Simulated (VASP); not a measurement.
# CuNi3 (P-6m2) in VASP: single point with PBE

Aim: the single point of CuNi3 with PBE.

Everything below comes from runs of VASP 6.6.1. Logs are shortened: lines on timing, memory, paths and dates and some standing lists are left out, and cuts for length are marked.

### Step 1. The cell of the first run

It takes space group P-6m2 (No. 187, hexagonal). The conventional cell has a = 2.503 Å, b = 2.503 Å, c = 7.910 Å, α = 90.00°, β = 90.00°, γ = 120.00°. Cu (site symmetry -6m2) has 6 Ni at 2.45 Å and 6 Cu at 2.50 Å within 3.2 Å. Within 3.2 Å of Ni (site symmetry -6m2) lie 12 Ni at 2.45 to 2.50 Å. Ni (site symmetry 3m) has 3 Cu at 2.45 Å and 9 Ni at 2.45 to 2.50 Å within 3.2 Å.

### Step 2. Single point, PBE, collinear spin, ferromagnetic start

Input file INCAR:

```
PREC = Accurate
ENCUT = 520
EDIFF = 1E-7
ISMEAR = 0
SIGMA = 0.1
LREAL = False
LASPH = True
NELM = 150
ALGO = Fast
ISIF = 2
LWAVE = False
LCHARG = False
ISPIN = 2
MAGMOM = 0 2 2 2
LORBIT = 11
LMAXMIX = 4
GGA = PE
NBANDS = 32
```

Input file KPOINTS:

```
Automatic mesh
0
Gamma
  6 6 2
```

Input file POSCAR:

```
CuNi3
1.0
    2.5031402800      0.0000000000      0.0000000000
   -1.2515701400      2.1677830700      0.0000000000
    0.0000000000      0.0000000000      7.9095972500
Cu Ni
1 3
Direct
    0.3333333300      0.6666666700      0.5000000000
    0.3333333300      0.6666666700      0.0000000000
    0.6666666700      0.3333333300      0.2500000000
    0.6666666700      0.3333333300      0.7500000000
```

Potentials or basis: VASP PAW PBE potentials, release 64 (Cu, Ni).

Started as:

```console
cat potpaw_PBE.64/Cu/POTCAR potpaw_PBE.64/Ni/POTCAR > POTCAR
mpirun -np 1 vasp_std > vasp.out
```

OUTCAR:

```text
PREC = Accurate
   ENCUT = 520
   EDIFF = 1E-7
   ISMEAR = 0
   LREAL = False
   LASPH = True
   NELM = 150
   ISIF = 2
   ISPIN = 2
   LORBIT = 11
   GGA = PE

 ion  position               nearest neighbor table
   1  0.333  0.667  0.500-   3 2.45   4 2.45   3 2.45   4 2.45   3 2.45   4 2.45
   2  0.333  0.667  0.000-   3 2.45   4 2.45   3 2.45   4 2.45   3 2.45   4 2.45
   3  0.667  0.333  0.250-   1 2.45   2 2.45   1 2.45   2 2.45   1 2.45   2 2.45
   4  0.667  0.333  0.750-   1 2.45   2 2.45   1 2.45   2 2.45   1 2.45   2 2.45

  LATTYP: Found a hexagonal cell.
 ALAT       =     2.5031402800
 C/A-ratio  =     3.1598697497

  Lattice vectors:

 A1 = (   2.5031402800,   0.0000000000,   0.0000000000)
 A2 = (  -1.2515701400,   2.1677830700,   0.0000000000)
 A3 = (   0.0000000000,   0.0000000000,   7.9095972500)

Analysis of symmetry for initial positions (statically):
=====================================================================
 Subroutine PRICEL returns:
 Original cell was already a primitive cell.

 Routine SETGRP: Setting up the symmetry group for a
 hexagonal supercell.

 Subroutine GETGRP returns: Found 12 space group operations
 (whereof 12 operations were pure point group operations)
 out of a pool of 24 trial point group operations.

The static configuration has the point symmetry D_3h.

Analysis of symmetry for dynamics (positions and initial velocities):
=====================================================================
 Subroutine PRICEL returns:
 Original cell was already a primitive cell.

 Routine SETGRP: Setting up the symmetry group for a
 hexagonal supercell.

 Subroutine GETGRP returns: Found 12 space group operations
 (whereof 12 operations were pure point group operations)
 out of a pool of 24 trial point group operations.

The dynamic configuration has the point symmetry D_3h.

Analysis of structural, dynamic, and magnetic symmetry:
=====================================================================
 Subroutine PRICEL returns:
 Original cell was already a primitive cell.

 Routine SETGRP: Setting up the symmetry group for a
 hexagonal supercell.

 Subroutine GETGRP returns: Found 12 space group operations
 (whereof 12 operations were pure point group operations)
 out of a pool of 24 trial point group operations.

The overall configuration has the point symmetry D_3h.

 Subroutine INISYM returns: Found 12 space group operations
 (whereof 12 operations are pure point group operations),
 and found     1 'primitive' translations

----------------------------------------------------------------------------------------

                                     Primitive cell

  volume of cell :      42.9196

  direct lattice vectors                    reciprocal lattice vectors
     2.503140280  0.000000000  0.000000000     0.399498186  0.230650385  0.000000000
    -1.251570140  2.167783070  0.000000000     0.000000000  0.461300770  0.000000000
     0.000000000  0.000000000  7.909597250     0.000000000  0.000000000  0.126428688

  length of vectors
     2.503140280  2.503140279  7.909597250     0.461300770  0.461300770  0.126428688

  position of ions in fractional coordinates (direct lattice)
     0.333333330  0.666666670  0.500000000
     0.333333330  0.666666670  0.000000000
     0.666666670  0.333333330  0.250000000
     0.666666670  0.333333330  0.750000000

  ion indices of the primitive-cell ions
   primitive index   ion index
                 1           1
                 2           2
                 3           3
                 4           4

----------------------------------------------------------------------------------------

 KPOINTS: Automatic mesh

Automatic generation of k-mesh.
 Grid dimensions read from file:
 generate k-points for:    6    6    2

 Generating k-lattice:

  Cartesian coordinates                     Fractional coordinates (reciprocal lattice)
     0.066583031  0.038441731  0.000000000     0.166666667  0.000000000  0.000000000
     0.000000000  0.076883462  0.000000000     0.000000000  0.166666667  0.000000000
     0.000000000  0.000000000  0.063214344     0.000000000  0.000000000  0.500000000

  Length of vectors
     0.076883462  0.076883462  0.063214344

  Shift w.r.t. Gamma in fractional coordinates (k-lattice)
     0.000000000  0.000000000  0.000000000

 Subroutine IBZKPT returns following result:
 ===========================================

 Found     14 irreducible k-points:

 Following reciprocal coordinates:
            Coordinates               Weight
  0.000000  0.000000  0.000000      1.000000
  0.166667  0.000000  0.000000      6.000000
  0.333333  0.000000  0.000000      6.000000
  0.500000 -0.000000  0.000000      3.000000
  0.166667  0.166667  0.000000      6.000000
  0.333333  0.166667  0.000000     12.000000
  0.333333  0.333333  0.000000      2.000000
  0.000000  0.000000  0.500000      1.000000
  0.166667  0.000000  0.500000      6.000000
  0.333333  0.000000  0.500000      6.000000
  0.500000 -0.000000  0.500000      3.000000
  0.166667  0.166667  0.500000      6.000000
  0.333333  0.166667  0.500000     12.000000
  0.333333  0.333333  0.500000      2.000000
   k-points           NKPTS =     14   k-points in BZ     NKDIM =     14   number of bands    NBANDS=     32
   number of dos      NEDOS =    301   number of ions     NIONS =      4
   total plane-waves  NPLWV =  24000
   dimension x,y,z NGX =    20 NGY =   20 NGZ =   60
   dimension x,y,z NGXF=    40 NGYF=   40 NGZF=  120
   ions per type =               1   3
   NGX,Y,Z   is equivalent  to a cutoff of  13.28, 13.28, 12.61 a.u.
   NGXF,Y,Z  is equivalent  to a cutoff of  26.57, 26.57, 25.22 a.u.
 SYSTEM =  unknown system
   PREC   = accura    normal or accurate (medium, high low for compatibility)
   ISTART =      0    job   : 0-new  1-cont  2-samecut
   ICHARG =      2    charge: 1-file 2-atom 10-const
   ISPIN  =      2    spin polarized calculation?
   LNONCOLLINEAR =      F non collinear calculations
   LSORBIT =      F    spin-orbit coupling
   LASPH  =      T    aspherical Exc in radial PAW
   ENCUT  =  520.0 eV  38.22 Ry    6.18 a.u.   4.65  4.65 14.71*2*pi/ulx,y,z
   NELM   =    150;   NELMIN=  2; NELMDL= -5     # of ELM steps
   EDIFF  = 0.1E-06   stopping-criterion for ELM
   LREAL  =      F    real-space projection
   EDIFFG = 0.1E-05   stopping-criterion for IOM
   NSW    =      0    number of steps for IOM
   IBRION =     -1    ionic relax: 0-MD 1-quasi-New 2-CG
   NFREE  =      0    steps in history (QN), initial steepest desc. (CG)
   ISIF   =      2    stress and relaxation
   ISYM   =      2    0-nonsym 1-usesym 2-fastsym
   POTIM  = 0.5000    time-step for ionic-motion
   TEBEG  =    0.0;   TEEND  =   0.0 temperature during run
   PSTRESS=    0.0 pullay stress
   NELECT =      41.0000    total number of electrons
   NUPDOWN=      -1.0000    fix difference up-down
   EMIN   =  10.00;   EMAX   =-10.00  energy-range for DOS
   EFERMI =   0.00;   METHOD = LEGACY
   ISMEAR =     0;   SIGMA  =   0.10  broadening in eV -4-tet -1-fermi 0-gaus
   EFERMI_NEDOS =   21; number of points for ismear=-14 and -15
   IALGO  =     68    algorithm
   IMIX   =      4    mixing-type and parameters
     AMIX     =   0.40;   BMIX     =  1.00
     AMIX_MAG =   1.60;   BMIX_MAG =  1.00
  volume/ion in A,a.u.               =      10.73        72.41
  Fermi-wavevector in a.u.,A,eV,Ry     =   1.612319  3.046841 35.369335  2.599573
  Thomas-Fermi vector in A             =   2.707568
   LORBIT       =     11    0 simple, 1 ext, 2 COOP (PROOUT), +10 PAW based schemes
   GGA     = PE    functional components
   LHFCALC =     F    Hartree Fock is set to
   AEXX    =    0.0000 exact exchange contribution
   IVDW    =     0    specifies the selected vdW correction
   LEPSILON=     F    determine dielectric tensor
   LRPA    =     F    only Hartree local field effects (RPA)
 spin polarized calculation
 RMM-DIIS sequential band-by-band and
 Gauss-broadening in eV      SIGMA  =   0.10
  energy-cutoff  :      520.00
  volume of cell :       42.92
 maximum number of plane-waves:      1182
 NGX is ok and might be reduce to    20
   NGX =  9   NGY =  9   NGZ = 29

 number of electron      40.9999984 magnetization       1.6403751

 Free energy of the ion-electron system (eV)
  ---------------------------------------------------
  ext. energy  EPLUGINS =         0.00000000
  ---------------------------------------------------
  free energy    TOTEN  =       -19.95884559 eV

  energy without entropy =      -19.92742806  energy(sigma->0) =      -19.94313683

 E-fermi :   9.2763     XC(G=0): -13.3212

 val. band max:        9.2752133143   @ k =   0.0000   0.0000   0.0000
 cond. band min:       9.2909304832   @ k =   0.0000   0.0000   0.5000
 fundamental gap:      0.0157171689
 Fermi energy:         9.2762678150

 spin component 1

 k-point     1 :       0.0000    0.0000    0.0000
  band No.  band energies     occupation
      1      -0.0035      1.00000
      2       2.2665      1.00000
      3       2.5296      1.00000
      4       4.3921      1.00000
      5       6.2718      1.00000
      6       6.2888      1.00000
[... 479 lines left out ...]
     31      19.6496      0.00000
     32      19.7688      0.00000
 Fermi energy:         9.2762678150

 spin component 2

 k-point     1 :       0.0000    0.0000    0.0000
  band No.  band energies     occupation
      1      -0.0229      1.00000
      2       2.2528      1.00000
      3       2.5285      1.00000
      4       4.5784      1.00000
      5       6.3153      1.00000
      6       6.3153      1.00000
[... 479 lines left out ...]
     31      19.8061      0.00000
     32      19.9369      0.00000

------------------------ aborting loop because EDIFF is reached ----------------------------------------

  FORCE on cell =-STRESS in cart. coord.  units (eV):
  Direction    XX          YY          ZZ          XY          YZ          ZX
  --------------------------------------------------------------------------------------
  -------------------------------------------------------------------------------------
  Total        0.9926352      0.9926352      4.2550850     -0.0000000      0.0000000      0.0000000
  in kB       37.0548329     37.0548329    158.8413020     -0.0000000      0.0000000      0.0000000
  external PRESSURE =      77.6503226 kB  Pullay stress =       0.0000000 kB

 VOLUME and BASIS-vectors are now :
 -----------------------------------------------------------------------------
  energy-cutoff  :      520.00
  volume of cell :       42.92
      direct lattice vectors                 reciprocal lattice vectors
     2.503140280  0.000000000  0.000000000     0.399498186  0.230650385  0.000000000
    -1.251570140  2.167783070  0.000000000     0.000000000  0.461300770  0.000000000
     0.000000000  0.000000000  7.909597250     0.000000000  0.000000000  0.126428688

 POSITION                                       TOTAL-FORCE (eV/Angst)
 -----------------------------------------------------------------------------------
     -0.00000      1.44519      3.95480        -0.000000      0.000000      0.000000
     -0.00000      1.44519      0.00000         0.000000     -0.000000      0.000000
      1.25157      0.72259      1.97740        -0.000000      0.000000     -0.434422
      1.25157      0.72259      5.93220        -0.000000      0.000000      0.434422
 -----------------------------------------------------------------------------------
    total drift:                               -0.000001      0.000000      0.000000

  FREE ENERGIE OF THE ION-ELECTRON SYSTEM (eV)
  ---------------------------------------------------
  free  energy   TOTEN  =       -19.9588455889 eV

  energy  without entropy=      -19.9274280643  energy(sigma->0) =      -19.94313683

 total charge

# of ion       s       p       d       tot
------------------------------------------
    1        0.479   0.458   9.178  10.115
    2        0.502   0.509   8.316   9.328
    3        0.500   0.499   8.351   9.351
    4        0.500   0.499   8.351   9.351
--------------------------------------------------
tot          1.982   1.966  34.196  38.144

 magnetization (x)

# of ion       s       p       d       tot
------------------------------------------
    1       -0.003  -0.012   0.025   0.010
    2       -0.004  -0.020   0.710   0.686
    3       -0.002  -0.016   0.505   0.487
    4       -0.002  -0.016   0.505   0.487
--------------------------------------------------
tot         -0.010  -0.064   1.744   1.670
```

It took 47 s on 1 thread of Intel Xeon 6975P-C (Granite Rapids), shared host; peak memory 0.18 GiB.

What came out:

* Free energy: -19.9588 eV
* Pressure: 7.8 GPa
* Largest force: 0.434 eV/Å
* Net moment: 1.64 μB per cell
* Site moments: Cu +0.01; Ni +0.69, +0.49 μB
* Valence electrons inside the program's atomic spheres: Cu 10.12; Ni 9.33, 9.35

Forces on the atoms (eV/Å):
```
Cu   0.000  0.000  0.000
Ni   0.000  0.000  0.000
Ni   0.000  0.000 -0.434
Ni   0.000  0.000  0.434
```

Stress tensor (GPa, compression positive):
```
 3.71  0.00  0.00
 0.00  3.71  0.00
 0.00  0.00 15.88
```

Levels at points of the mesh, in eV from the Fermi level:
Spin up:
```csv
k point,band 20,band 21,band 22,band 23,band 24,band 25
"(0.00, 0.00, 0.00)",-0.82,-0.82,-0.68,-0.68,-0.10,6.05
"(0.50, 0.00, 0.00)",-0.35,0.98,1.16,1.39,2.83,6.40
"(0.00, 0.00, 0.50)",-1.38,-0.76,-0.76,-0.68,-0.68,9.17
"(0.50, 0.00, 0.50)",-0.34,0.47,0.79,2.27,2.70,7.33
```
Spin down:
| k point | band 17 | band 18 | band 19 | band 20 | band 21 | band 22 | band 23 | band 24 |
| --- | --- | --- | --- | --- | --- | --- | --- | --- |
| (0.00, 0.00, 0.00) | -1.39 | -0.67 | -0.67 | -0.26 | -0.26 | -0.13 | 0.00 | 0.00 |
| (0.50, 0.00, 0.00) | 0.08 | 0.15 | 0.26 | 0.28 | 1.13 | 1.42 | 1.51 | 3.09 |
| (0.00, 0.00, 0.50) | -1.28 | -1.28 | -0.78 | -0.78 | -0.23 | -0.23 | 0.01 | 0.01 |
| (0.50, 0.00, 0.50) | -0.09 | 0.16 | 0.26 | 0.28 | 0.56 | 1.08 | 2.44 | 2.96 |

Caveat: the k points lie up to 0.48 Å⁻¹ apart.
